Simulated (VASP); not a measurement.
Here is a VASP 6.6.1 calculation.

INCAR

```
  PREC = Accurate
  ENCUT = 520
  EDIFF = 1E-6
  ISMEAR = 0
  SIGMA = 0.15
  LREAL = False
  LASPH = True
  NELM = 100
  ALGO = Fast
  ISIF = 2
  LWAVE = False
  LCHARG = True
  GGA = PS
  IVDW = 12
  LELF = True
  LVHAR = True
  NBANDS = 30
```

The input KPOINTS:

```
Automatic mesh
0
Gamma
  10 10 10
```

POSCAR

```
In3As
1.0
    4.5024438172      0.0000000000      0.0000000000
    0.0000000000      4.6375171317      0.0000000000
    0.0000000000      0.0000000000      4.5024438172
In As
3 1
Direct
    0.0000000000      0.5000000000      0.5000000000
    0.5000000000      0.0000000000      0.5000000000
    0.5000000000      0.5000000000      0.0000000000
    0.0000000000      0.0000000000      0.0000000000
```

Potentials or basis: VASP PAW PBE potentials, release 64 (In_d, As).

Launch:

```sh
$ cat potpaw_PBE.64/In_d/POTCAR potpaw_PBE.64/As/POTCAR > POTCAR
$ mpirun -np 1 vasp_std > vasp.out
```

Question: Estimate the dispersion energy per atom.

Answer: -0.385 eV.

Question: Estimate the band gap on the k mesh.

Answer: Zero (bands 22 and 23 overlap by 4.44 eV).

Stress tensor (GPa, compression positive):
```
-1.75  0.00  0.00
 0.00 -1.61  0.00
 0.00  0.00 -1.75
```

Caveat: the cell differs from its parent crystal (strain +0.0300 x Voigt [0, 1, 0, 0, 0, 0]); the PAW data sets were made with another functional, which shifts forces and pressure a little; spin-orbit coupling is left out, which moves the levels of the heavy elements.

Timing: the PBEsol+D3(BJ) single point behind this (4 atoms in its input) took 3.2 min (wall time) on one MPI rank of Intel Xeon 6975P-C (Granite Rapids). The host was shared with other jobs.
